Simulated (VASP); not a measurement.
Set up this calculation in VASP 6.6.1, as the native input.

```
Task                   : single point
Functional             : PBE
Potentials or basis    : VASP PAW PBE potentials, release 64 (Bi_d, S)
Cutoff                 : 520 eV
k mesh                 : 8 × 8 × 8
Occupations            : fermi-dirac, width 0.05 eV
Spin                   : no spin polarisation
Dipole correction      : no
Further INCAR settings : ALGO = Normal; EDIFF = 1e-06; NBANDS = 18
```

The structure of BiS lies in POSCAR:

```
BiS
1.0
    2.1092708700      1.2177881000      3.5004874800
   -2.1092708700      1.2177881000      3.5004874800
    0.0000000000     -2.4355762100      3.5004874800
Bi S
1 1
Direct
    0.0088900000      0.0018010000      0.0009600000
    0.5139440000      0.4840650000      0.5063980000
```

This cell differs from its parent crystal: atoms moved at random.

One way to write it, as run:

INCAR

```
SYSTEM = BiS
PREC = Accurate
ENCUT = 520
EDIFF = 1E-6
ISMEAR = -1
SIGMA = 0.05
LREAL = .False.
LASPH = .True.
NELM = 60
ALGO = Normal
ISIF = 2
LWAVE = .False.
LCHARG = .False.
GGA = PE
NBANDS = 18
```

KPOINTS

```
regular mesh
0
Gamma
  8 8 8
  0 0 0
```

Potentials or basis: VASP PAW PBE potentials, release 64 (Bi_d, S).

Command:

```sh
$ cat potpaw_PBE.64/Bi_d/POTCAR potpaw_PBE.64/S/POTCAR > POTCAR
$ mpirun -np 1 vasp_std > vasp.out
```

Results of the run:

```
Pressure               : -1.3 GPa
Largest force          : 0.070 eV/Å
Band gap on the k mesh : zero (an odd number of electrons rules out a gap without spin polarisation)
```

Caveat: the cell differs from its parent crystal (atoms moved at random); spin-orbit coupling is left out, which moves the levels of the heavy elements.

Run time: 2.5 min on 1 thread of Intel(R) Xeon(R) Platinum 8488C (Sapphire Rapids) (shared host), peak memory 0.35 GiB.
